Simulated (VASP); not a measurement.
# Si62P (a cell with a defect) in VASP: single point with PBE

Aim: the single point of Si62P (a cell with a defect) with PBE.

Program: VASP 6.6.1. These are calculated values, not measurements. Logs are shortened: lines on timing, memory, paths and dates and some standing lists are left out, and cuts for length are marked.

**1. The cell of the first run**

The cell holds a defect, 63 atoms: a = 10.860 Å, b = 10.860 Å, c = 10.860 Å, α = 90.00°, β = 90.00°, γ = 90.00°.

**2. Single point, PBE, collinear spin**

INCAR reads:

```
PREC     = Accurate       # precision mode
ENCUT    = 520            # plane-wave cutoff, eV
EDIFF    = 1E-6           # SCF threshold, eV
ISMEAR   = 0              # smearing method
SIGMA    = 0.02           # smearing width, eV
LREAL    = Auto         
LASPH    = True           # aspherical terms in the spheres
NELM     = 150            # most SCF steps
ALGO     = Normal         # electronic algorithm
ISIF     = 2              # what is computed and relaxed
LWAVE    = False          # write WAVECAR
LCHARG   = True           # write CHGCAR
ISPIN    = 2              # spin polarisation
MAGMOM   = 0 0 0 0 0 0 0 0 0 0 0 0 0 0 0 0 0 0 0 0 0 0 0 0 0 0 0 0 0 0 0 0 0 0 0 0 0 0 0 0 0 0 0 0 0 0 0 0 0 0 0 0 0 0.15 0 0 0 0 0 0 0 0 0 # initial moments
LORBIT   = 11             # projections on sites
GGA      = PE             # functional
LELF     = True           # ELF
LVHAR    = True         
NBANDS   = 168            # bands
```

KPOINTS reads:

```
regular mesh
0
Gamma
  1 1 1
```

POSCAR reads:

```
Si62P
1.0
   10.8600000000      0.0000000000      0.0000000000
    0.0000000000     10.8600000000      0.0000000000
    0.0000000000      0.0000000000     10.8600000000
Si P
62 1
Direct
    0.4991603131      0.0001128913      0.0008262431
    0.6210388582      0.1273005525      0.1272756906
    0.7497657459      0.2506953959      0.0015669429
    0.8779267035      0.3727371087      0.1261880295
    0.7451657459      0.0032493554      0.2530487109
    0.8757691529      0.1254881215      0.3751733886
    0.0090350829      0.0031971455      0.0097441989
    0.1418629834      0.1210834254      0.1416575506
    0.2525382136      0.2479070902      0.0037744936
    0.3782609576      0.3804314917      0.1198091160
    0.5019897790      0.5083041436     -0.0060300184
    0.6292355433      0.6248790976      0.1265299263
    0.7476339779      0.7517553407     -0.0024052486
    0.8712103131      0.8781755985      0.1236679558
    0.2662980663     -0.0102032228      0.2731573665
    0.4959163904      0.2550069061      0.2480649171
    0.6227657459      0.3725988029      0.3748360037
    0.7515773481      0.4975527624      0.2519639042
    0.8739712707      0.6268477901      0.3751193370
    0.6301635359      0.1212944751      0.6275338858
    0.7476983425      0.2475658379      0.5002247698
    0.8728056169      0.3764551565      0.6230502762
    0.7555867403      0.0030713628      0.7552873849
    0.8834011971      0.1271008287      0.8810144567
   -0.0000781768      0.4994423573     -0.0002024862
    0.1246651934      0.6235389503      0.1251877532
    0.2492158379      0.7487738490     -0.0014275322
    0.3755192449      0.8725682320      0.1255403315
    0.0047290976      0.2481333333      0.2516235727
    0.1332161142      0.3683755064      0.3771039595
    0.2508924494      0.4987926335      0.2496517495
    0.3745836096      0.6248081031      0.3747860958
    0.5004164825      0.7514065378      0.2515516575
    0.6117610497      0.8873574586      0.3780345304
   -0.0000728361     -0.0004822284      0.5002748619
    0.1265555249      0.1252644567      0.6235400552
    0.2628550645      0.2362149171      0.4969094843
    0.3784139963      0.3700245856      0.6219364641
    0.5006758748      0.5006881215      0.4998757827
    0.6233240331      0.6295616943      0.6235039595
    0.7437267035      0.7578460405      0.4979949355
    0.8739409761      0.8757985267      0.6253569982
    0.2476750460      0.0005031308      0.7496678637
    0.3751591160      0.1241543278      0.8743549724
    0.5023190608      0.2461836096      0.7480763352
    0.6259395028      0.3747883057      0.8737385820
    0.7479397790      0.5027238490      0.7488737569
    0.8745428177      0.6248978821      0.8751848066
   -0.0049082873      0.7504061694      0.2451804788
    0.1203492634      0.8688620626      0.3755032228
    0.0020532228      0.4987581031      0.4997380295
    0.1254255985      0.6199015654      0.6299451197
    0.2441872007      0.7452513812      0.4998418048
    0.3651324125      0.8914935543      0.6020815838
    0.0001713628      0.2542325046      0.7485157459
    0.1270275322      0.3725392265      0.8776111418
    0.2533249540      0.4960527624      0.7513263352
    0.3783066298      0.6340673112      0.8651209945
    0.4964196133      0.7669201657      0.7334244936
    0.6231202578      0.8775074586      0.8715364641
   -0.0013129834      0.7496156538      0.7498820442
    0.1239627072      0.8740168508      0.8765588398
    0.4122735727      0.0384481584      0.4377595764
```

Potentials or basis: VASP PAW PBE potentials, release 64 (Si, P).

The run is started by

```bash
$ cat potpaw_PBE.64/Si/POTCAR potpaw_PBE.64/P/POTCAR > POTCAR
$ mpirun -np 1 vasp_gam > vasp.out
```

OUTCAR:

```text
PREC = Accurate
   ENCUT = 520
   EDIFF = 1E-6
   ISMEAR = 0
   LREAL = Auto
   LASPH = True
   NELM = 150
   ISIF = 2
   ISPIN = 2
   LORBIT = 11
   GGA = PE

 ion  position               nearest neighbor table
   1  0.499  0.000  0.001-  44 2.35   2 2.35  28 2.36  60 2.36
   2  0.621  0.127  0.127-  16 2.34   5 2.34   1 2.35   3 2.37
   3  0.750  0.251  0.002-   4 2.35  46 2.36   2 2.37  24 2.37
   4  0.878  0.373  0.126-   3 2.35  25 2.35  29 2.36  18 2.36
   5  0.745  0.003  0.253-   2 2.34  34 2.35   6 2.35  14 2.39
   6  0.876  0.125  0.375-   5 2.35  35 2.35  29 2.35  21 2.35
   7  0.009  0.003  0.010-  14 2.37  62 2.37  24 2.37   8 2.40
   8  0.142  0.121  0.142-  29 2.36   9 2.36   7 2.40  15 2.43
   9  0.253  0.248  0.004-  10 2.35  44 2.36  56 2.36   8 2.36
  10  0.378  0.380  0.120-  16 2.33   9 2.35  31 2.36  11 2.37
  11  0.502  0.508  0.994-  12 2.36  10 2.37  46 2.37  58 2.37
  12  0.629  0.625  0.127-  13 2.35  18 2.35  11 2.36  33 2.39
  13  0.748  0.752  0.998-  12 2.35  14 2.36  48 2.36  60 2.36
  14  0.871  0.878  0.124-  49 2.34  13 2.36   7 2.37   5 2.39
  15  0.266  0.990  0.273-  50 2.34  28 2.37   8 2.43  63 2.45
  16  0.496  0.255  0.248-  17 2.33  10 2.33   2 2.34
  17  0.623  0.373  0.375-  16 2.33  39 2.35  21 2.35  18 2.36
  18  0.752  0.498  0.252-  19 2.35  12 2.35  17 2.36   4 2.36
  19  0.874  0.627  0.375-  49 2.35  18 2.35  51 2.39  41 2.41
  20  0.630  0.121  0.628-  21 2.33  23 2.33  45 2.34
  21  0.748  0.248  0.500-  20 2.33   6 2.35  17 2.35  22 2.36
  22  0.873  0.376  0.623-  51 2.35  55 2.35  21 2.36  47 2.36
  23  0.756  0.003  0.755-  20 2.33  60 2.35  42 2.36  24 2.37
  24  0.883  0.127  0.881-  55 2.36  23 2.37   3 2.37   7 2.37
  25  1.000  0.499  1.000-  26 2.35   4 2.35  48 2.35  56 2.36
  26  0.125  0.624  0.125-  25 2.35  31 2.35  27 2.36  49 2.36
[... 35 lines left out ...]
  62  0.124  0.874  0.877-  27 2.34  61 2.36  43 2.36   7 2.37
  63  0.412  0.038  0.438-  15 2.45  54 2.45  37 2.77  34 2.79

  LATTYP: Found a simple cubic cell.
 ALAT       =    10.8600000000

  Lattice vectors:

 A1 = (  10.8600000000,   0.0000000000,   0.0000000000)
 A2 = (   0.0000000000,  10.8600000000,   0.0000000000)
 A3 = (   0.0000000000,   0.0000000000,  10.8600000000)

Analysis of symmetry for initial positions (statically):
=====================================================================
 Subroutine PRICEL returns:
 Original cell was already a primitive cell.

 Routine SETGRP: Setting up the symmetry group for a
 simple cubic supercell.

 Subroutine GETGRP returns: Found  1 space group operations
 (whereof  1 operations were pure point group operations)
 out of a pool of 48 trial point group operations.

The static configuration has the point symmetry C_1 .

Analysis of symmetry for dynamics (positions and initial velocities):
=====================================================================
 Subroutine PRICEL returns:
 Original cell was already a primitive cell.

 Routine SETGRP: Setting up the symmetry group for a
 simple cubic supercell.

 Subroutine GETGRP returns: Found  1 space group operations
 (whereof  1 operations were pure point group operations)
 out of a pool of 48 trial point group operations.

The dynamic configuration has the point symmetry C_1 .

Analysis of structural, dynamic, and magnetic symmetry:
=====================================================================
 Subroutine PRICEL returns:
 Original cell was already a primitive cell.

 Routine SETGRP: Setting up the symmetry group for a
 simple cubic supercell.

 Subroutine GETGRP returns: Found  1 space group operations
 (whereof  1 operations were pure point group operations)
 out of a pool of 48 trial point group operations.

The overall configuration has the point symmetry C_1 .

 Subroutine INISYM returns: Found  1 space group operations
 (whereof  1 operations are pure point group operations),
 and found     1 'primitive' translations
[... 198 lines left out ...]
   NFREE  =      0    steps in history (QN), initial steepest desc. (CG)
   ISIF   =      2    stress and relaxation
   ISYM   =      2    0-nonsym 1-usesym 2-fastsym
   POTIM  = 0.5000    time-step for ionic-motion
   TEBEG  =    0.0;   TEEND  =   0.0 temperature during run
   PSTRESS=    0.0 pullay stress
   NELECT =     253.0000    total number of electrons
   NUPDOWN=      -1.0000    fix difference up-down
   EMIN   =  10.00;   EMAX   =-10.00  energy-range for DOS
   EFERMI =   0.00;   METHOD = LEGACY
   ISMEAR =     0;   SIGMA  =   0.02  broadening in eV -4-tet -1-fermi 0-gaus
   EFERMI_NEDOS =   21; number of points for ismear=-14 and -15
   IALGO  =     38    algorithm
   IMIX   =      4    mixing-type and parameters
     AMIX     =   0.40;   BMIX     =  1.00
     AMIX_MAG =   1.60;   BMIX_MAG =  1.00
  volume/ion in A,a.u.               =      20.33       137.20
  Fermi-wavevector in a.u.,A,eV,Ry     =   0.953422  1.801706 12.367880  0.909014
  Thomas-Fermi vector in A             =   2.082076
   LORBIT       =     11    0 simple, 1 ext, 2 COOP (PROOUT), +10 PAW based schemes
   GGA     = PE    functional components
   LHFCALC =     F    Hartree Fock is set to
   AEXX    =    0.0000 exact exchange contribution
   IVDW    =     0    specifies the selected vdW correction
   LEPSILON=     F    determine dielectric tensor
   LRPA    =     F    only Hartree local field effects (RPA)
 spin polarized calculation
 Gauss-broadening in eV      SIGMA  =   0.02
  energy-cutoff  :      520.00
  volume of cell :     1280.82
 maximum number of plane-waves:     17229
 NGX is ok and might be reduce to    84

 number of electron     252.9999996 magnetization       1.0003544

 Free energy of the ion-electron system (eV)
  ---------------------------------------------------
  ext. energy  EPLUGINS =         0.00000000
  ---------------------------------------------------
  free energy    TOTEN  =      -331.79863125 eV

  energy without entropy =     -331.79863125  energy(sigma->0) =     -331.79863125

 E-fermi :   6.0453     XC(G=0):  -9.3498

 val. band max:        5.9440408649   @ k =   0.0000   0.0000   0.0000
 cond. band min:       6.1355997763   @ k =   0.0000   0.0000   0.0000
 fundamental gap:      0.1915589114
 Fermi energy:         6.0452790880

 spin component 1

 k-point     1 :       0.0000    0.0000    0.0000
  band No.  band energies     occupation
      1      -6.2407      1.00000
      2      -5.4724      1.00000
      3      -5.1484      1.00000
      4      -5.1250      1.00000
      5      -5.1237      1.00000
      6      -5.0978      1.00000
[... 130 lines left out ...]
    137       6.8996      0.00000
    138       6.9228      0.00000
 Fermi energy:         6.0452790880

 spin component 2

 k-point     1 :       0.0000    0.0000    0.0000
  band No.  band energies     occupation
      1      -6.2266      1.00000
      2      -5.4484      1.00000
      3      -5.1395      1.00000
      4      -5.1145      1.00000
      5      -5.1127      1.00000
      6      -5.0776      1.00000
[... 130 lines left out ...]
    137       6.9106      0.00000
    138       6.9351      0.00000
 [bands above 138 left out]

------------------------ aborting loop because EDIFF is reached ----------------------------------------

  FORCE on cell =-STRESS in cart. coord.  units (eV):
  Direction    XX          YY          ZZ          XY          YZ          ZX
  --------------------------------------------------------------------------------------
  -------------------------------------------------------------------------------------
  Total        9.9612100      9.7816835      8.2888292      5.4887161     -1.6317990      1.5370732
  in kB       12.4604350     12.2358660     10.3684609      6.8658115     -2.0412104      1.9227183
  external PRESSURE =      11.6882540 kB  Pullay stress =       0.0000000 kB

 VOLUME and BASIS-vectors are now :
 -----------------------------------------------------------------------------
  energy-cutoff  :      520.00
  volume of cell :     1280.82
      direct lattice vectors                 reciprocal lattice vectors
    10.860000000  0.000000000  0.000000000     0.092081031  0.000000000  0.000000000
     0.000000000 10.860000000  0.000000000     0.000000000  0.092081031  0.000000000
     0.000000000  0.000000000 10.860000000     0.000000000  0.000000000  0.092081031

 POSITION                                       TOTAL-FORCE (eV/Angst)
 -----------------------------------------------------------------------------------
      5.42088      0.00123      0.00897         0.001798      0.002117      0.001422
      6.74448      1.38248      1.38221        -0.004953     -0.001456      0.001328
      8.14246      2.72255      0.01702         0.003555     -0.000389     -0.002415
      9.53428      4.04793      1.37040        -0.005913     -0.001357     -0.005446
      8.09250      0.03529      2.74811        -0.003134      0.004443      0.007116
      9.51085      1.36280      4.07438         0.003383      0.001874     -0.002231
[... 55 lines left out ...]
      1.34624      9.49182      9.51943         0.000046     -0.001711      0.002062
      4.47729      0.41755      4.75407        -0.041998     -0.001133     -0.020778
 -----------------------------------------------------------------------------------
    total drift:                                0.011339     -0.002411     -0.016247

  FREE ENERGIE OF THE ION-ELECTRON SYSTEM (eV)
  ---------------------------------------------------
  free  energy   TOTEN  =      -331.7986312524 eV

  energy  without entropy=     -331.7986312524  energy(sigma->0) =     -331.79863125

 total charge

# of ion       s       p       d       tot
------------------------------------------
    1        0.739   0.957   0.000   1.696
    2        0.741   0.946   0.000   1.687
    3        0.744   0.942   0.000   1.686
    4        0.739   0.952   0.000   1.691
    5        0.741   0.949   0.000   1.689
    6        0.739   0.959   0.000   1.697
[... 55 lines left out ...]
   62        0.740   0.950   0.000   1.690
   63        1.140   1.257   0.000   2.397
--------------------------------------------------
tot         47.235  59.576   0.000 106.811

 magnetization (x)

# of ion       s       p       d       tot
------------------------------------------
    1       -0.000   0.001   0.000   0.001
    2       -0.000   0.004   0.000   0.004
    3        0.001   0.008   0.000   0.009
    4       -0.000   0.000   0.000  -0.000
    5        0.000   0.000   0.000   0.001
    6       -0.000   0.001   0.000   0.001
[... 55 lines left out ...]
   62       -0.000   0.002   0.000   0.002
   63       -0.007   0.018   0.000   0.011
--------------------------------------------------
tot          0.049   0.307   0.000   0.356
```

Wall time 17 min (1 thread of Intel Xeon 8481C, shared host); peak memory 1.5 GiB.

What came out:

```yaml
Free_energy: -331.7986 eV
Pressure: 1.2 GPa
Largest_force: 0.047 eV/Å
Net_moment: 1.00 μB per cell
Site_moments: Si +0.00, +0.01, -0.00, +0.02, +0.09, -0.01 (each value once); P +0.01 μB
Valence_electrons_inside_the_program's_atomic_spheres: Si 1.70, 1.69, 1.67, 1.66, 1.68, 1.63, 1.62 (each value once); P 2.40
```

Forces in eV/Å, atoms in the order of the input:
```
Si   0.002  0.002  0.001
Si  -0.005 -0.001  0.001
Si   0.004  0.000 -0.002
Si  -0.006 -0.001 -0.005
Si  -0.003  0.004  0.007
Si   0.003  0.002 -0.002
Si   0.004  0.005 -0.001
Si  -0.002  0.001  0.008
Si   0.003  0.003 -0.003
Si  -0.003  0.003  0.002
Si  -0.001  0.003  0.003
Si   0.000  0.002  0.000
Si  -0.002  0.001 -0.001
Si  -0.002  0.001  0.000
Si   0.007  0.012  0.009
Si   0.009  0.007 -0.014
Si  -0.010 -0.001  0.004
Si   0.003 -0.001  0.008
Si   0.000  0.000  0.003
Si   0.026 -0.008  0.002
Si   0.000  0.000  0.002
Si  -0.004  0.000 -0.007
Si   0.002  0.012  0.004
Si  -0.002 -0.007  0.000
Si   0.003  0.000  0.002
Si   0.001 -0.001 -0.003
Si  -0.003  0.001  0.001
Si   0.012 -0.003 -0.003
Si   0.000  0.006  0.002
Si   0.000 -0.002 -0.016
Si  -0.005  0.001  0.005
Si   0.006  0.000  0.001
Si  -0.012 -0.001  0.005
Si   0.017 -0.003  0.009
Si   0.000 -0.006  0.006
Si  -0.002  0.003 -0.002
Si   0.011 -0.019  0.007
Si   0.000  0.005  0.001
Si   0.002  0.004  0.001
Si   0.002  0.000 -0.001
Si  -0.002  0.000 -0.005
Si   0.000 -0.006  0.000
Si  -0.003  0.002  0.005
Si   0.002 -0.004  0.001
Si  -0.008 -0.001  0.000
Si   0.004 -0.007 -0.007
Si  -0.003  0.003  0.003
Si   0.005 -0.003 -0.002
Si  -0.001 -0.004 -0.001
Si  -0.002  0.001  0.003
Si   0.007  0.002  0.003
Si   0.003  0.004 -0.007
Si  -0.002 -0.002 -0.004
Si  -0.012  0.005 -0.010
Si  -0.002 -0.002  0.001
Si  -0.008  0.001 -0.006
Si   0.004 -0.003  0.003
Si   0.003  0.002  0.003
Si   0.001 -0.004 -0.003
Si  -0.003 -0.006  0.003
Si   0.002  0.001  0.003
Si   0.000 -0.002  0.002
P   -0.042 -0.001 -0.021
```

Caveat: the k points lie up to 0.58 Å⁻¹ apart.
